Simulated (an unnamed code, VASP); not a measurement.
## Two plane-wave programs on Ga3As

The input INCAR:

```
SYSTEM = Ga3As
PREC = Accurate
ENCUT = 600
EDIFF = 1E-6
ISMEAR = 0
SIGMA = 0.1
LREAL = .False.
LASPH = .True.
NELM = 80
ALGO = Fast
ISIF = 3
LWAVE = .False.
LCHARG = .False.
GGA = PE
IBRION = 2
NSW = 100
EDIFFG = -0.01
```

The input KPOINTS:

```
Automatic mesh
0
Gamma
  12 12 10
  0 0 0
```

POSCAR

```
Ga3As
1.0
    4.8947160819      0.0000000000      0.0000000000
   -2.4473580410      4.2389484713      0.0000000000
    0.0000000000      0.0000000000      4.9759964685
Ga As
3 1
Direct
    0.3333333333      0.6666666667      0.0000000000
    0.6666666667      0.3333333333      0.0000000000
    0.0000000000      0.0000000000      0.0000000000
    0.0000000000      0.0000000000      0.5000000000
```

Input for the unnamed code:

```yaml
crystal:
  lattice:
    - [4.8947160819, 0.0, 0.0]
    - [-2.447358041, 4.2389484713, 0.0]
    - [0.0, 0.0, 4.9759964685]
  atoms:
    - { symbol: Ga, position: [0.3333333333, 0.6666666667, 0.0] }
    - { symbol: Ga, position: [0.6666666667, 0.3333333333, 0.0] }
    - { symbol: Ga, position: [0.0, 0.0, 0.0] }
    - { symbol: As, position: [0.0, 0.0, 0.5] }
basis:
  ecutwfc: 420
kpoints:
  mp_grid: { grid: [12, 12, 10] }
hamiltonian:
  xc: pbe
scf:
  occupations: { method: gaussian, width: 0.1 }
output:
  forces: true
  stress: true
  eigenvalues: true
relax:
  adjacent_minimum: "off"
  f_tol: 0.01
  max_steps: 80
  cell: { stress_tol: 0.05 }
```

Alike in both runs: task relaxation of cell and atoms; functional PBE; k mesh 12 × 12 × 10; occupations gaussian, width 0.1 eV; no spin polarisation.

|  | VASP | unnamed code |
| --- | --- | --- |
| version | VASP 6.6.1 | unnamed code |
| potentials or method | VASP PAW PBE potentials, release 64 (Ga_d, As) | scalar-relativistic, plane waves, PAW |
| plane-wave cutoff (eV) | 600 | 420 |
| valence electrons in the cell | 44 | 54 |

```tsv
	VASP	unnamed code	unnamed code less VASP
gap on the k mesh at the Fermi level, each at its own relaxed structure (eV)	none	none	-
relaxed volume (Å³/atom)	25.66	25.64	-0.013
relaxed length of the cell vector where the two differ most in proportion (Å)	4.924	4.917	-0.0061
```

A gap of «none» marks a metal or a gap that the smearing closes. VASP's potentials hold 44 valence electrons a cell and the unnamed code's 54, so a difference there can come from the potentials and not from the codes.

Noted on VASP's run: too few bands were computed for a metal, which touches its energy and stress.

Run times:

|  | unnamed code | VASP |
| --- | --- | --- |
| wall time | 74 s | not given |
| run on | 1 thread | 1 core |
| processor | Intel Xeon Platinum 8259CL (Skylake/Cascade Lake) | Intel Xeon 8259CL |
| launch command | `dft run input.yaml --threads 1 --pin off --max-ram 2560MiB --backend cpu --events-out ev --progress --plain --runs-dir out` | `mpirun -np 1 vasp_std > vasp.out` |

Each time is that of a single run on a host shared with other jobs, which can slow it. The unnamed code's time covers its whole relaxation, of 4 steps. The unnamed code was a development build.
